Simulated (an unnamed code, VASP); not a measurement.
**MgH2: VASP beside the unnamed code**

Contents of INCAR:

```
SYSTEM = MgH2
PREC = Accurate ; ENCUT = 600
EDIFF = 1E-7 ; ISMEAR = 0
SIGMA = 0.15 ; LREAL = .False.
LASPH = .True. ; NELM = 120
ALGO = Normal ; ISIF = 3
LWAVE = .False. ; LCHARG = .False.
GGA = PE ; IBRION = 2
NSW = 36 ; EDIFFG = -0.08
GGA_COMPAT = .False. ; NELMIN = 4
```

The input KPOINTS:

```
Automatic mesh
0
Gamma
  5 5 3
  0 0 0
```

The input POSCAR:

```
MgH2
1.0
    2.9053677300      0.0000000000      0.0000000000
   -1.4526838600      2.5161222600      0.0000000000
    0.0000000000      0.0000000000      4.2584140500
Mg H
1 2
Direct
    0.0000000000      0.0000000000      0.0000000000
    0.0000000000      0.0000000000      0.6581086900
    0.0000000000      0.0000000000      0.3418913100
```

Input for the unnamed code:

```yaml
crystal:
  lattice:
    - [2.90536773, 0.0, 0.0]
    - [-1.45268386, 2.51612226, 0.0]
    - [0.0, 0.0, 4.25841405]
  atoms:
    - { symbol: Mg, position: [0.0, 0.0, 0.0] }
    - { symbol: H, position: [0.0, 0.0, 0.65810869] }
    - { symbol: H, position: [0.0, 0.0, 0.34189131] }
basis:
  ecutwfc: 420
kpoints:
  mp_grid: { grid: [5, 5, 3] }
hamiltonian:
  xc: pbe
scf:
  occupations: { method: gaussian, width: 0.15 }
  lower_state_search: "off"
output:
  forces: true
  stress: true
  eigenvalues: true
relax:
  adjacent_minimum: "off"
  f_tol: 0.08
  max_steps: 16
  cell: { stress_tol: 0.8 }
```

Alike in both runs: task relaxation of cell and atoms; functional PBE; k mesh 5 × 5 × 3; occupations gaussian, width 0.15 eV; no spin polarisation.

```csv
,VASP,unnamed code
version,VASP 6.6.1,unnamed code
potentials or method,"VASP PAW PBE potentials, release 64 (Mg, H), cutoff 600 eV","scalar-relativistic, plane waves, PAW"
valence electrons in the cell,4,12
```

```tsv
	VASP	unnamed code	unnamed code less VASP
gap on the k mesh at the Fermi level, each at its own relaxed structure (eV)	none	none	-
relaxed volume (Å³/atom)	16.14	16.68	+0.535
relaxed cell length with the largest relative difference (Å)	5.945	6.213	+0.2687
```

A gap of «none» marks a metal or a gap that the smearing closes. VASP's potentials hold 4 valence electrons a cell and the unnamed code's 12, so a difference there can come from the potentials and not from the codes.

The k mesh is coarse, so the values compare programs but aren't converged. Noted on VASP's run: the volume moved by over 15 %.

How long it took:

- unnamed code: 7.8 s of wall time on 1 thread of an Arm Neoverse V1, started by `dft run input.yaml --threads 1 --pin off --max-ram 2560MiB --backend cpu --events-out ev --progress --plain --runs-dir out`.

Each run was timed once on a host shared with other jobs, which can slow it. The unnamed code's time covers its whole relaxation, of 15 steps. The unnamed code was a development build. These times show the scale of the cost.
